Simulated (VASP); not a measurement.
Set up this calculation in VASP 6.6.1, as the native input.

```yaml
Task: single point
Functional: PBE
Potentials_or_basis: VASP PAW PBE potentials, release 64 (Cd, Se)
Cutoff: 520 eV
k_mesh: 4 × 4 × 4
Occupations: gaussian, width 0.1 eV
Spin: no spin polarisation
Hubbard_terms: Cd d U = 7.6 eV
Dipole_correction: no
Further_INCAR_settings: ALGO = Normal; EDIFF = 1e-06; NBANDS = 16
```

The structure of CdSe lies in POSCAR:

```
CdSe
1.0
    0.0000000000      2.8739580000      2.8739580000
    2.8739580000      0.0000000000      2.8739580000
    2.8739580000      2.8739580000      0.0000000000
Cd Se
1 1
Direct
    0.0000000000      0.0000000000      0.0000000000
    0.5000000000      0.5000000000      0.5000000000
```

These files were run (other wordings do the same):

INCAR

```
  ALGO = Normal
  EDIFF = 1E-6
  ENCUT = 520
  GGA = PE
  ISIF = 2
  ISMEAR = 0
  LASPH = True
  LCHARG = False
  LDAU = True
  LDAUJ = 0 0
  LDAUL = 2 -1
  LDAUPRINT = 1
  LDAUTYPE = 2
  LDAUU = 7.6 0
  LREAL = False
  LWAVE = False
  NBANDS = 16
  NELM = 150
  PREC = Accurate
  SIGMA = 0.1
```

KPOINTS

```
k-points
0
Gamma
  4 4 4
```

Potentials or basis: VASP PAW PBE potentials, release 64 (Cd, Se).

Run with:

```bash
$ cat potpaw_PBE.64/Cd/POTCAR potpaw_PBE.64/Se/POTCAR > POTCAR
$ mpirun -np 1 vasp_std > vasp.out
```

Results of the run:

```json
{
  "Pressure": "-1.3 GPa"
}
```

Caveat: the k points lie up to 0.47 Å⁻¹ apart; U without spin polarisation on a metal has little footing.

Wall time 8.7 s on 1 thread of Intel Xeon 6975P-C (shared host), peak memory 0.16 GiB.
